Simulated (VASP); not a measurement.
Input of a VASP 6.6.1 run:

INCAR

```
SYSTEM = Si3Sn2
ALGO     = Normal         ! electronic algorithm
EDIFF    = 1E-6           ! SCF threshold, eV
ENCUT    = 500            ! plane-wave cutoff, eV
GGA      = PE             ! functional
GGA_COMPAT= .FALSE.      
ISIF     = 2              ! what is computed and relaxed
ISMEAR   = 0              ! smearing method
LASPH    = .TRUE.         ! aspherical terms in the spheres
LCHARG   = .FALSE.        ! write CHGCAR
LREAL    = .FALSE.        ! projectors in reciprocal space
LWAVE    = .FALSE.        ! write WAVECAR
NBANDS   = 51             ! bands
NELM     = 120            ! most SCF steps
PREC     = Accurate       ! precision mode
SIGMA    = 0.1            ! smearing width, eV
```

KPOINTS

```
k-points
0
G
  12 12 2
  0 0 0
```

Contents of POSCAR:

```
Si3Sn2
1.0
    3.9023811695      0.0000000000      0.0000000000
   -1.9511905847      3.3795612280      0.0000000000
    0.0000000000      0.0000000000     17.8047504304
Si Sn
6 4
Direct
    0.3333333333      0.6666666667      0.4466456029
    0.3333333333      0.6666666667      0.5959805735
    0.3333333333      0.6666666667      0.8341323933
    0.6666666667      0.3333333333      0.1658676067
    0.6666666667      0.3333333333      0.4040194265
    0.6666666667      0.3333333333      0.5533543971
    0.3333333333      0.6666666667      0.0744642822
    0.3333333333      0.6666666667      0.2577032045
    0.6666666667      0.3333333333      0.7422967955
    0.6666666667      0.3333333333      0.9255357178
```

Potentials or basis: VASP PAW PBE potentials, release 64 (Si, Sn_d).

Launch:

```console
$ cat potpaw_PBE.64/Si/POTCAR potpaw_PBE.64/Sn_d/POTCAR > POTCAR
$ mpirun -np 1 vasp_std > vasp.out
```

(1) Predict the largest force.

(2) Estimate the pressure.

## Answers

(1) 0.008 eV/Å.

(2) -0.1 GPa.

Run time: the PBE single point behind this (10 atoms in its input) took 10 min (wall time) on one MPI rank of virtual AMD Turin. The host was shared with other jobs.
